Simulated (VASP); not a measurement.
# GaP in VASP: notebook

GaP is run at these levels: PBE+D3(BJ); tasks: single point.

Everything below comes from runs of VASP 6.6.1. Logs are shortened: lines on timing, memory, paths and dates and some standing lists are left out, and cuts for length are marked.

## (1) The cell of the first run

The cell holds a slab with vacuum, 4 atoms: a = 3.881 Å, b = 3.881 Å, c = 18.291 Å, α = 90.00°, β = 90.00°, γ = 120.00°.

## (2) Single point, PBE+D3(BJ)

INCAR reads:

```
PREC = Accurate ; ENCUT = 400
EDIFF = 1E-6 ; ISMEAR = 0
SIGMA = 0.05 ; LREAL = False
LASPH = True ; NELM = 120
ALGO = Normal ; ISIF = 2
LWAVE = False ; LCHARG = False
LDIPOL = True ; IDIPOL = 3
DIPOL = 0.5 0.5 0.392 ; GGA = PE
IVDW = 12 ; NBANDS = 26
GGA_COMPAT = False ; NELMDL = -8
```

KPOINTS reads:

```
Automatic mesh
0
Gamma
  9 9 1
```

POSCAR reads:

```
GaP
1.0
    3.8810979877      0.0000000000      0.0000000000
   -1.9405489939      3.3611294519      0.0000000000
    0.0000000000      0.0000000000     18.2908083458
Ga P
2 2
Direct
    0.3333333333      0.6666666667      0.2676428554
    1.0000000000      0.0000000000      0.5385660469
    0.6666666667      0.3333333333      0.2460252119
    0.6666666667      0.3333333333      0.5169484035
```

Potentials or basis: VASP PAW PBE potentials, release 64 (Ga_d, P).

Command:

```sh
$ cat potpaw_PBE.64/Ga_d/POTCAR potpaw_PBE.64/P/POTCAR > POTCAR
$ mpirun -np 1 vasp_std > vasp.out
```

OUTCAR:

```text
PREC = Accurate
   ENCUT = 400
   EDIFF = 1E-6
   ISMEAR = 0
   LREAL = False
   LASPH = True
   NELM = 120
   ISIF = 2
   GGA = PE
   IVDW = 12
   NELMDL = -8
 IVDW          = 12

 ion  position               nearest neighbor table
   1  0.333  0.667  0.268-   3 2.28   3 2.28   3 2.28
   2  0.000  0.000  0.539-   4 2.28   4 2.28   4 2.28
   3  0.667  0.333  0.246-   1 2.28   1 2.28   1 2.28
   4  0.667  0.333  0.517-   2 2.28   2 2.28   2 2.28

  LATTYP: Found a hexagonal cell.
 ALAT       =     3.8810979877
 C/A-ratio  =     4.7127922057

  Lattice vectors:

 A1 = (   3.8810979877,   0.0000000000,   0.0000000000)
 A2 = (  -1.9405489939,   3.3611294519,   0.0000000000)
 A3 = (   0.0000000000,   0.0000000000,  18.2908083458)

Analysis of symmetry for initial positions (statically):
=====================================================================
 Subroutine PRICEL returns:
 Original cell was already a primitive cell.

 Routine SETGRP: Setting up the symmetry group for a
 hexagonal supercell.

 Subroutine GETGRP returns: Found  6 space group operations
 (whereof  6 operations were pure point group operations)
 out of a pool of 24 trial point group operations.

The static configuration has the point symmetry C_3v.

Analysis of symmetry for dynamics (positions and initial velocities):
=====================================================================
 Subroutine PRICEL returns:
 Original cell was already a primitive cell.

 Routine SETGRP: Setting up the symmetry group for a
 hexagonal supercell.

 Subroutine GETGRP returns: Found  6 space group operations
 (whereof  6 operations were pure point group operations)
 out of a pool of 24 trial point group operations.

The dynamic configuration has the point symmetry C_3v.

 Subroutine INISYM returns: Found  6 space group operations
 (whereof  6 operations are pure point group operations),
 and found     1 'primitive' translations

----------------------------------------------------------------------------------------

                                     Primitive cell

  volume of cell :     238.6013

  direct lattice vectors                    reciprocal lattice vectors
     3.881097988  0.000000000  0.000000000     0.257659045  0.148759519  0.000000000
    -1.940548994  3.361129452  0.000000000     0.000000000  0.297519038  0.000000000
     0.000000000  0.000000000 18.290808346     0.000000000  0.000000000  0.054672269

  length of vectors
     3.881097988  3.881097988 18.290808346     0.297519038  0.297519038  0.054672269

  position of ions in fractional coordinates (direct lattice)
     0.333333333  0.666666667  0.267642855
     0.000000000  0.000000000  0.538566047
[... 77 lines left out ...]
   TEBEG  =    0.0;   TEEND  =   0.0 temperature during run
   PSTRESS=    0.0 pullay stress
   NELECT =      36.0000    total number of electrons
   NUPDOWN=      -1.0000    fix difference up-down
   EMIN   =  10.00;   EMAX   =-10.00  energy-range for DOS
   EFERMI =   0.00;   METHOD = LEGACY
   ISMEAR =     0;   SIGMA  =   0.05  broadening in eV -4-tet -1-fermi 0-gaus
   EFERMI_NEDOS =   21; number of points for ismear=-14 and -15
   IALGO  =     38    algorithm
   IMIX   =      4    mixing-type and parameters
     AMIX     =   0.40;   BMIX     =  1.00
     AMIX_MAG =   1.60;   BMIX_MAG =  1.00
  volume/ion in A,a.u.               =      59.65       402.54
  Fermi-wavevector in a.u.,A,eV,Ry     =   0.871535  1.646962 10.334618  0.759573
  Thomas-Fermi vector in A             =   1.990656
   LORBIT       =      0    0 simple, 1 ext, 2 COOP (PROOUT), +10 PAW based schemes
   GGA     = PE    functional components
   LHFCALC =     F    Hartree Fock is set to
   AEXX    =    0.0000 exact exchange contribution
   IVDW    =    12    specifies the selected vdW correction
   LEPSILON=     F    determine dielectric tensor
   LRPA    =     F    only Hartree local field effects (RPA)
 non-spin polarized calculation
 Gauss-broadening in eV      SIGMA  =   0.05
  energy-cutoff  :      400.00
  volume of cell :      238.60
 maximum number of plane-waves:      4367
 NGX is ok and might be reduce to    28
   NGX = 13   NGY = 13   NGZ = 59

 number of electron      36.0000006 magnetization

 dipolmoment           0.000000      0.000000     -0.112366 electrons x Angstroem

 Free energy of the ion-electron system (eV)
  ---------------------------------------------------
  ext. energy  EPLUGINS =         0.00000000
  ---------------------------------------------------
  free energy    TOTEN  =       -16.52143547 eV

  energy without entropy =      -16.52143547  energy(sigma->0) =      -16.52143547

 E-fermi :  -1.4450     XC(G=0):  -4.3788

 val. band max:       -1.6847609555   @ k =   0.3333   0.3333   0.0000
 cond. band min:      -0.7063957078   @ k =   0.0000   0.0000   0.0000
 fundamental gap:      0.9783652477
 Fermi energy:        -1.4449707251

 k-point     1 :       0.0000    0.0000    0.0000
  band No.  band energies     occupation
      1     -16.9946      2.00000
      2     -16.8612      2.00000
      3     -16.8612      2.00000
      4     -16.8004      2.00000
      5     -16.8004      2.00000
      6     -16.2291      2.00000
[... 337 lines left out ...]
     25       5.2481      0.00000
     26       5.2897      0.00000

------------------------ aborting loop because EDIFF is reached ----------------------------------------

 vacuum level on the upper side and lower side of the slab       (xc-potential included)        -0.904         0.600

 Edisp (eV)   -0.61950

 E8    (eV) :    -0.2677

  FORCE on cell =-STRESS in cart. coord.  units (eV):
  Direction    XX          YY          ZZ          XY          YZ          ZX
  --------------------------------------------------------------------------------------
  -------------------------------------------------------------------------------------
  Total      -0.26905    -0.26905    -0.41936     0.00000     0.00000     0.00000
  in kB      -1.80663    -1.80663    -2.81593     0.00000     0.00000     0.00000
  external pressure =       -2.14 kB  Pullay stress =        0.00 kB

 VOLUME and BASIS-vectors are now :
 -----------------------------------------------------------------------------
  energy-cutoff  :      400.00
  volume of cell :      238.60
      direct lattice vectors                 reciprocal lattice vectors
     3.881097988  0.000000000  0.000000000     0.257659045  0.148759519  0.000000000
    -1.940548994  3.361129452  0.000000000     0.000000000  0.297519038  0.000000000
     0.000000000  0.000000000 18.290808346     0.000000000  0.000000000  0.054672269

 POSITION                                       TOTAL-FORCE (eV/Angst)
 -----------------------------------------------------------------------------------
     -0.00000      2.24075      4.89540         0.000000      0.000000      0.047766
      0.00000      0.00000      9.85081        -0.000000      0.000000     -0.014063
      1.94055      1.12038      4.50000         0.000000      0.000000      0.014366
      1.94055      1.12038      9.45540        -0.000000      0.000000     -0.048070
 -----------------------------------------------------------------------------------
    total drift:                               -0.000004     -0.000000      0.000236

  FREE ENERGIE OF THE ION-ELECTRON SYSTEM (eV)
  ---------------------------------------------------
  free  energy   TOTEN  =       -17.1409388510 eV

  energy  without entropy=      -17.1409388510  energy(sigma->0) =      -17.14093885

 vacuum level on the upper side and lower side of the slab         2.344         3.914
```

stdout:

```text
POSCAR found type information on POSCAR GaP
 POSCAR found :  2 types and       4 ions
 scaLAPACK will be used
 LDA part: xc-table for (Slater+PW92), standard interpolation
 POSCAR, INCAR and KPOINTS ok, starting setup
 FFT: planning ... GRIDC
 FFT: planning ... GRID_SOFT
 FFT: planning ... GRID
 WAVECAR not read
 entering main loop
```

Wall time 1.8 min (1 thread of Intel Xeon 6975P-C (Granite Rapids), shared host); peak memory 0.31 GiB.

What came out:

```yaml
Free_energy: -17.1409 eV
Largest_force: 0.048 eV/Å
Band_gap_on_the_k_mesh: 0.98 eV, indirect (least direct gap 1.40 eV)
Dispersion_energy_per_atom: -0.155 eV
```

Forces on the atoms (eV/Å):
```
Ga   0.000  0.000  0.048
Ga   0.000  0.000 -0.014
P    0.000  0.000  0.014
P    0.000  0.000 -0.048
```

## (3) Single point, PBE+D3(BJ)

INCAR reads:

```
SYSTEM = GaP
PREC = Accurate
ENCUT = 400
EDIFF = 1E-6
ISMEAR = 0
SIGMA = 0.05
LREAL = .False.
LASPH = .True.
NELM = 120
ALGO = Normal
ISIF = 2
LWAVE = .False.
LCHARG = .True.
LDIPOL = .True.
IDIPOL = 3
DIPOL = 0.5 0.5 0.367
GGA = PE
IVDW = 12
LELF = .True.
LVHAR = .True.
LVACPOTAV = .True.
NBANDS = 26
GGA_COMPAT = .False.
NELMDL = -8
```

KPOINTS reads:

```
Automatic mesh
0
Gamma
  9 9 1
  0 0 0
```

POSCAR reads:

```
GaP
1.0
    3.8810979877      0.0000000000      0.0000000000
   -1.9405489939      3.3611294519      0.0000000000
    0.0000000000      0.0000000000     18.2908083458
Ga P
2 2
Direct
    0.3333333333      0.6666666667      0.2676428554
    1.3333333333     -0.3333333333      0.4877208365
    0.6666666667      0.3333333333      0.2460252119
    1.0000000000      0.0000000000      0.4661031930
```

Potentials or basis: VASP PAW PBE potentials, release 64 (Ga_d, P).

Command:

```sh
$ cat potpaw_PBE.64/Ga_d/POTCAR potpaw_PBE.64/P/POTCAR > POTCAR
$ mpirun -np 1 vasp_std > vasp.out
```

Wall time 2 min (1 thread of Intel Xeon 6975P-C (Granite Rapids), shared host); peak memory 0.3 GiB.

The run converged. Its results:

| Property | Result |
| --- | --- |
| Free energy | -17.2451 eV |
| Largest force | 0.094 eV/Å |
| Band gap on the k mesh | 1.06 eV, indirect (least direct gap 1.13 eV) |
| Dispersion energy per atom | -0.178 eV |

Forces in eV/Å, atoms in the order of the input:
```
Ga   0.000  0.000  0.088
Ga   0.000  0.000 -0.010
P    0.000  0.000  0.016
P    0.000  0.000 -0.094
```

Levels at points of the mesh, in eV from the valence-band top:
```csv
k point,band 16,band 17,band 18,band 19,band 20,band 21
"(0.00, 0.00, 0.00)",-1.12,-0.40,-0.40,1.06,1.82,3.17
```
